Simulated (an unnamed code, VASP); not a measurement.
## Two plane-wave programs on SiMo3

```xyz
8
Lattice="4.8606 0.0000 0.0000 0.0000 4.8606 0.0000 0.0000 0.0000 4.8606" Properties=species:S:1:pos:R:3 pbc="T T T"
Si    0.0000    0.0000    0.0000
Si    2.4303    2.4303    2.4303
Mo    1.2152    0.0000    2.4303
Mo    2.4303    3.6455    0.0000
Mo    3.6455    0.0000    2.4303
Mo    2.4303    1.2152    0.0000
Mo    0.0000    2.4303    3.6455
Mo    0.0000    2.4303    1.2152
```

Alike in both runs: functional PBEsol; k mesh 7 × 7 × 7; occupations fermi-dirac, width 0.1 eV; no spin polarisation.

The unnamed code relaxed the structure, and its values are those at the end. VASP's run is a single point on that final structure, the one shown.

|  | VASP | unnamed code |
| --- | --- | --- |
| version | VASP 6.6.1 | unnamed code |
| potentials or method | VASP PAW PBE potentials, release 64 (Si, Mo_sv) | PAW plane waves |
| plane-wave cutoff (eV) | 520 | 420 |
| valence electrons in the cell | 92 | 92 |

The unnamed code gave:

```
gap on the k mesh at the Fermi level (eV) : none
pressure (GPa)                            : 0.0
```

What did VASP give for the same quantities?

gap on the k mesh at the Fermi level (eV): none; pressure (GPa): 0.6.

VASP's potentials were made for PBE, not for PBEsol, and the unnamed code warns of the same on its side. A gap of «none» marks a metal or a gap that the smearing closes.

Run times:

- unnamed code: 18 s of wall time on 2 threads of an Arm Neoverse V2, started by `dft run input.yaml --threads 2 --pin off --max-ram 5632MiB --backend cpu --events-out ev --progress --plain --runs-dir out`.

Each run was timed once on a shared host, so it is rough. The unnamed code's time covers its whole relaxation, of 5 steps. The unnamed code was a development build. These times show the scale of the cost.
